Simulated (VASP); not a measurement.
# Pb2O (P3_121) in VASP: a series of runs, part 2 of 2

VASP 6.6.1. The steps go on from the part before.

## 4. Single point, PBE

This run uses another cell than the first one, of 24.47 Å³/atom.

File INCAR:

```
PREC = Accurate
ENCUT = 600
EDIFF = 1E-6
ISMEAR = 0
SIGMA = 0.1
LREAL = False
LASPH = True
NELM = 120
ALGO = Normal
ISIF = 2
LWAVE = False
LCHARG = False
GGA = PE
NBANDS = 61
GGA_COMPAT = False
```

File KPOINTS:

```
regular mesh
0
Gamma
  6 6 6
```

File POSCAR:

```
Pb2O
1.0
    5.9402196056      0.0000000000      0.0000000000
   -2.9701098028      5.1443810826      0.0000000000
    0.0000000000      0.0000000000      7.2068738018
Pb O
6 3
Direct
    0.3054228017      0.3231851831      0.2558020931
    0.6768148169      0.9822376186      0.5891354265
    0.0177623814      0.6945771983      0.9224687598
    0.3231851831      0.3054228017      0.7441979069
    0.9822376186      0.6768148169      0.4108645735
    0.6945771983      0.0177623814      0.0775312402
    0.4168088530      0.0000000000      0.3333333333
    0.0000000000      0.4168088530      0.6666666667
    0.5831911470      0.5831911470      0.0000000000
```

Potentials or basis: VASP PAW PBE potentials, release 64 (Pb_d, O).

Command:

```console
> cat potpaw_PBE.64/Pb_d/POTCAR potpaw_PBE.64/O/POTCAR > POTCAR
> mpirun -np 1 vasp_std > vasp.out
```

OUTCAR:

```text
PREC = Accurate
   ENCUT = 600
   EDIFF = 1E-6
   ISMEAR = 0
   LREAL = False
   LASPH = True
   NELM = 120
   ISIF = 2
   GGA = PE

 ion  position               nearest neighbor table
   1  0.305  0.323  0.256-   7 2.39   9 2.44   6 3.39   5 3.51   4 3.52   5 3.66   5 3.66   4 3.69
                             6 3.81   6 3.81   3 4.03   2 4.03
   2  0.677  0.982  0.589-   8 2.39   7 2.44   5 3.39   4 3.51   6 3.52   4 3.66   4 3.66   6 3.69
                             5 3.81   5 3.81   3 4.03   1 4.03
   3  0.018  0.695  0.922-   9 2.39   8 2.44   4 3.39   6 3.51   5 3.52   6 3.66   6 3.66   5 3.69
                             4 3.81   4 3.81   2 4.03   1 4.03
   4  0.323  0.305  0.744-   8 2.39   9 2.44   3 3.39   2 3.51   1 3.52   2 3.66   2 3.66   1 3.69
                             3 3.81   3 3.81   6 4.03   5 4.03
   5  0.982  0.677  0.411-   7 2.39   8 2.44   2 3.39   1 3.51   3 3.52   1 3.66   1 3.66   3 3.69
                             2 3.81   2 3.81   6 4.03   4 4.03
   6  0.695  0.018  0.078-   9 2.39   7 2.44   1 3.39   3 3.51   2 3.52   3 3.66   3 3.66   2 3.69
                             1 3.81   1 3.81   4 4.03   5 4.03
   7  0.417  0.000  0.333-   5 2.39   1 2.39   6 2.44   2 2.44
   8  0.000  0.417  0.667-   4 2.39   2 2.39   3 2.44   5 2.44
   9  0.583  0.583  0.000-   3 2.39   6 2.39   1 2.44   4 2.44

  LATTYP: Found a hexagonal cell.
 ALAT       =     5.9402196056
 C/A-ratio  =     1.2132335638

  Lattice vectors:

 A1 = (   5.9402196056,   0.0000000000,   0.0000000000)
 A2 = (  -2.9701098028,   5.1443810826,   0.0000000000)
 A3 = (   0.0000000000,   0.0000000000,   7.2068738018)

Analysis of symmetry for initial positions (statically):
=====================================================================
 Subroutine PRICEL returns:
 Original cell was already a primitive cell.

 Routine SETGRP: Setting up the symmetry group for a
 hexagonal supercell.

 Subroutine GETGRP returns: Found  6 space group operations
 (whereof  2 operations were pure point group operations)
 out of a pool of 24 trial point group operations.

The static configuration has the point symmetry C_2 .
 The point group associated with its full space group is D_3 .

Analysis of symmetry for dynamics (positions and initial velocities):
=====================================================================
 Subroutine PRICEL returns:
 Original cell was already a primitive cell.

 Routine SETGRP: Setting up the symmetry group for a
 hexagonal supercell.

 Subroutine GETGRP returns: Found  6 space group operations
 (whereof  2 operations were pure point group operations)
 out of a pool of 24 trial point group operations.

The dynamic configuration has the point symmetry C_2 .
 The point group associated with its full space group is D_3 .

 Subroutine INISYM returns: Found  6 space group operations
 (whereof  2 operations are pure point group operations),
 and found     1 'primitive' translations

----------------------------------------------------------------------------------------

                                     Primitive cell

  volume of cell :     220.2331

  direct lattice vectors                    reciprocal lattice vectors
     5.940219606  0.000000000  0.000000000     0.168343945  0.097193422  0.000000000
    -2.970109803  5.144381083  0.000000000     0.000000000  0.194386843  0.000000000
[... 60 lines left out ...]
  0.166667  0.166667  0.000000      6.000000
  0.333333  0.166667  0.000000     12.000000
[... 16 lines left out ...]
  0.500000  0.000000  0.333333      6.000000
  0.166667  0.166667  0.333333     12.000000
 [... further k-points ...]
   k-points           NKPTS =     34   k-points in BZ     NKDIM =     34   number of bands    NBANDS=     61
   number of dos      NEDOS =    301   number of ions     NIONS =      9
   total plane-waves  NPLWV = 138240
   dimension x,y,z NGX =    48 NGY =   48 NGZ =   60
   dimension x,y,z NGXF=    96 NGYF=   96 NGZF=  120
   ions per type =               6   3
   NGX,Y,Z   is equivalent  to a cutoff of  13.43, 13.43, 13.84 a.u.
   NGXF,Y,Z  is equivalent  to a cutoff of  26.87, 26.87, 27.68 a.u.
 SYSTEM =  unknown system
   PREC   = accura    normal or accurate (medium, high low for compatibility)
   ISTART =      0    job   : 0-new  1-cont  2-samecut
   ICHARG =      2    charge: 1-file 2-atom 10-const
   ISPIN  =      1    spin polarized calculation?
   LNONCOLLINEAR =      F non collinear calculations
   LSORBIT =      F    spin-orbit coupling
   LASPH  =      T    aspherical Exc in radial PAW
   ENCUT  =  600.0 eV  44.10 Ry    6.64 a.u.  11.86 11.86 14.39*2*pi/ulx,y,z
   NELM   =    120;   NELMIN=  2; NELMDL= -5     # of ELM steps
   EDIFF  = 0.1E-05   stopping-criterion for ELM
   LREAL  =      F    real-space projection
   EDIFFG = 0.1E-04   stopping-criterion for IOM
   NSW    =      0    number of steps for IOM
   IBRION =     -1    ionic relax: 0-MD 1-quasi-New 2-CG
   NFREE  =      0    steps in history (QN), initial steepest desc. (CG)
   ISIF   =      2    stress and relaxation
   ISYM   =      2    0-nonsym 1-usesym 2-fastsym
   POTIM  = 0.5000    time-step for ionic-motion
   TEBEG  =    0.0;   TEEND  =   0.0 temperature during run
   PSTRESS=    0.0 pullay stress
   NELECT =     102.0000    total number of electrons
   NUPDOWN=      -1.0000    fix difference up-down
   EMIN   =  10.00;   EMAX   =-10.00  energy-range for DOS
   EFERMI =   0.00;   METHOD = LEGACY
   ISMEAR =     0;   SIGMA  =   0.10  broadening in eV -4-tet -1-fermi 0-gaus
   EFERMI_NEDOS =   21; number of points for ismear=-14 and -15
   IALGO  =     38    algorithm
   IMIX   =      4    mixing-type and parameters
     AMIX     =   0.40;   BMIX     =  1.00
     AMIX_MAG =   1.60;   BMIX_MAG =  1.00
  volume/ion in A,a.u.               =      24.47       165.13
  Fermi-wavevector in a.u.,A,eV,Ry     =   1.266623  2.393570 21.828287  1.604334
  Thomas-Fermi vector in A             =   2.399814
   LORBIT       =      0    0 simple, 1 ext, 2 COOP (PROOUT), +10 PAW based schemes
   GGA     = PE    functional components
   LHFCALC =     F    Hartree Fock is set to
   AEXX    =    0.0000 exact exchange contribution
   IVDW    =     0    specifies the selected vdW correction
   LEPSILON=     F    determine dielectric tensor
   LRPA    =     F    only Hartree local field effects (RPA)
 non-spin polarized calculation
 Gauss-broadening in eV      SIGMA  =   0.10
  energy-cutoff  :      600.00
  volume of cell :      220.23
 maximum number of plane-waves:      7392
   NGX = 23   NGY = 23   NGZ = 29

 number of electron     102.0000002 magnetization

 Free energy of the ion-electron system (eV)
  ---------------------------------------------------
  ext. energy  EPLUGINS =         0.00000000
  ---------------------------------------------------
  free energy    TOTEN  =       -40.50217093 eV

  energy without entropy =      -40.48901185  energy(sigma->0) =      -40.49559139

 E-fermi :   6.1922     XC(G=0):  -9.8573

 val. band max:        6.1762154598   @ k =   0.3333   0.1667   0.5000
 cond. band min:       6.2117753828   @ k =   0.5000   0.0000   0.0000
 fundamental gap:      0.0355599230
 Fermi energy:         6.1922171391

 k-point     1 :       0.0000    0.0000    0.0000
  band No.  band energies     occupation
      1     -12.5179      2.00000
      2     -12.5179      2.00000
      3     -12.4808      2.00000
      4     -10.9533      2.00000
      5     -10.9533      2.00000
      6     -10.9485      2.00000
[... 1525 lines left out ...]
     60       9.5341      0.00000
     61      10.0297      0.00000

 [... further k-points ...]
[... 5 lines left out ...]
  --------------------------------------------------------------------------------------
  -------------------------------------------------------------------------------------
  Total        0.0297187      0.0297187     -0.0562963      0.0000000      0.0000000      0.0000000
  in kB        0.2162014      0.2162014     -0.4095508      0.0000000      0.0000000      0.0000000
  external PRESSURE =       0.0076173 kB  Pullay stress =       0.0000000 kB

 VOLUME and BASIS-vectors are now :
 -----------------------------------------------------------------------------
  energy-cutoff  :      600.00
  volume of cell :      220.23
      direct lattice vectors                 reciprocal lattice vectors
     5.940219606  0.000000000  0.000000000     0.168343945  0.097193422  0.000000000
    -2.970109803  5.144381083  0.000000000     0.000000000  0.194386843  0.000000000
     0.000000000  0.000000000  7.206873802     0.000000000  0.000000000  0.138756419

 POSITION                                       TOTAL-FORCE (eV/Angst)
 -----------------------------------------------------------------------------------
      0.85438      1.66259      1.84353        -0.013480      0.006524      0.000352
      1.10308      5.05300      4.24582         0.001090     -0.014936      0.000352
     -1.95746      3.57317      6.64812         0.012390      0.008412      0.000352
      1.01265      1.57121      5.36334         0.012390     -0.008412     -0.000352
      3.82449      3.48179      2.96105        -0.013480     -0.006524     -0.000352
      4.07318      0.09138      0.55876         0.001090      0.014936     -0.000352
      2.47594      0.00000      2.40229         0.008137     -0.000000     -0.000000
     -1.23797      2.14422      4.80458        -0.004068      0.007047      0.000000
      1.73214      3.00016      0.00000        -0.004068     -0.007047      0.000000
 -----------------------------------------------------------------------------------
    total drift:                                0.000000      0.000000     -0.000000

  FREE ENERGIE OF THE ION-ELECTRON SYSTEM (eV)
  ---------------------------------------------------
  free  energy   TOTEN  =       -40.5021709295 eV

  energy  without entropy=      -40.4890118529  energy(sigma->0) =      -40.49559139
```

Wall time 20 min (1 thread of Oxide Virtual Turin-like, shared host); peak memory 0.58 GiB.

Results:

```yaml
Free_energy: -40.5022 eV
Pressure: 0.0 GPa
Largest_force: 0.015 eV/Å
Band_gap_on_the_k_mesh: zero (bands 51 and 52 overlap by 0.04 eV)
```

Forces on the atoms (eV/Å):
```
Pb  -0.013  0.007  0.000
Pb   0.001 -0.015  0.000
Pb   0.012  0.008  0.000
Pb   0.012 -0.008  0.000
Pb  -0.013 -0.007  0.000
Pb   0.001  0.015  0.000
O    0.008  0.000  0.000
O   -0.004  0.007  0.000
O   -0.004 -0.007  0.000
```

Caveat: semilocal functionals underestimate gaps, and a narrow one can read as zero; spin-orbit coupling is left out, which moves the levels of the heavy elements.

## 5. Summary

```tsv
cell	k mesh	gap on the mesh (eV)	pressure (GPa)	largest force (eV/Å)
a = 6.495, b = 6.495, c = 7.145 Å, angles 90.0, 90.0, 120.0°, 9 atoms, atomic positions A	3 × 3 × 4	none	17.7	3.14
a = 5.943, b = 5.943, c = 7.262 Å, angles 90.0, 90.0, 120.0°, 9 atoms, atomic positions B	3 × 3 × 4	0.16	-0.2	0.03
a = 5.940, b = 5.940, c = 7.207 Å, angles 90.0, 90.0, 120.0°, 9 atoms, atomic positions C	6 × 6 × 6	none	0.0	0.01
```

Alike in all rows: task single point; level PBE; potentials or basis VASP PAW PBE potentials, release 64 (Pb_d, O); no spin polarisation; cutoff (eV) 600; smearing gaussian 0.1 eV.

Caveats: some runs use coarse meshes; spin-orbit coupling is left out, which moves the levels of the heavy elements; semilocal functionals underestimate gaps, and a narrow one can read as zero (at least some runs); forces of over 1 eV/Å act on the atoms, so gaps and moduli don't describe the material at rest (at least some runs).

Total energies depend on the potentials used, so only differences within one code and one set of settings carry meaning.

The gap in the log of VASP goes by the Fermi energy; the results here count the filled bands.